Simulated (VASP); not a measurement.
Write the native input for VASP 6.6.1 that does the following.

```yaml
Task: single point
Functional: r2SCAN
Potentials_or_basis: VASP PAW PBE potentials, release 64 (Li_sv, Nb_sv, O)
Cutoff: 520 eV
k_mesh: 6 × 6 × 6
Occupations: gaussian, width 0.02 eV
Spin: no spin polarisation
Dipole_correction: no
Further_INCAR_settings: ALGO = Normal; EDIFF = 1e-07; NBANDS = 45
```

LiNbO3:

```
CELL_PARAMETERS angstrom
2.65624 1.53358 5.01145
-2.65624 1.53358 5.01145
0.00000 -3.06716 5.01145
ATOMIC_POSITIONS crystal
Li 0.35702 0.35702 0.35702
Li 0.64298 0.64298 0.64298
Nb 0.14577 0.14577 0.14577
Nb 0.85423 0.85423 0.85423
O 0.56246 0.95891 0.20173
O 0.20173 0.56246 0.95891
O 0.95891 0.20173 0.56246
O 0.43754 0.04109 0.79827
O 0.79827 0.43754 0.04109
O 0.04109 0.79827 0.43754
```

One way to write it, as run:

POSCAR

```
LiNbO3
1.0
    2.6562411684      1.5335815536      5.0114455106
   -2.6562411684      1.5335815536      5.0114455106
    0.0000000000     -3.0671631073      5.0114455106
Li Nb O
2 2 6
Direct
    0.3570182439      0.3570182439      0.3570182439
    0.6429817561      0.6429817561      0.6429817561
    0.1457745649      0.1457745649      0.1457745649
    0.8542254351      0.8542254351      0.8542254351
    0.5624565905      0.9589068705      0.2017270743
    0.2017270743      0.5624565905      0.9589068705
    0.9589068705      0.2017270743      0.5624565905
    0.4375434095      0.0410931295      0.7982729257
    0.7982729257      0.4375434095      0.0410931295
    0.0410931295      0.7982729257      0.4375434095
```

INCAR.step1

```
SYSTEM = LiNbO3
ALGO = Normal
EDIFF = 1E-4
ENCUT = 520
GGA = PE
ISMEAR = 0
LASPH = .True.
LCHARG = .False.
LREAL = .False.
LWAVE = .True.
NBANDS = 45
NELM = 60
PREC = Accurate
SIGMA = 0.02
```

INCAR.step2

```
SYSTEM = LiNbO3
ALGO = Normal
EDIFF = 1E-7
ENCUT = 520
ISIF = 2
ISMEAR = 0
ISTART = 1
LASPH = .True.
LCHARG = .True.
LELF = .True.
LMIXTAU = .True.
LREAL = .False.
LVHAR = .True.
LWAVE = .False.
METAGGA = R2SCAN
NBANDS = 45
NELM = 60
PREC = Accurate
SIGMA = 0.02
```

KPOINTS

```
k-points
0
Gamma
  6 6 6
  0 0 0
```

Potentials or basis: VASP PAW PBE potentials, release 64 (Li_sv, Nb_sv, O).

The run is started by

```bash
$ cat potpaw_PBE.64/Li_sv/POTCAR potpaw_PBE.64/Nb_sv/POTCAR potpaw_PBE.64/O/POTCAR > POTCAR
$ cp INCAR.step1 INCAR
$ mpirun -np 1 vasp_std > vasp.out
$ cp INCAR.step2 INCAR
$ mpirun -np 1 vasp_std > vasp.out
```

It gave:

* Largest force: 0.049 eV/Å
* Band gap on the k mesh: 4.44 eV

Caveat: the PAW data sets were made with another functional, which shifts forces and pressure a little.

Run time: 46 min on 1 thread of Intel(R) Xeon(R) Platinum 8259CL CPU @ 2.50GHz (Skylake/Cascade Lake) (shared host), peak memory 0.47 GiB.
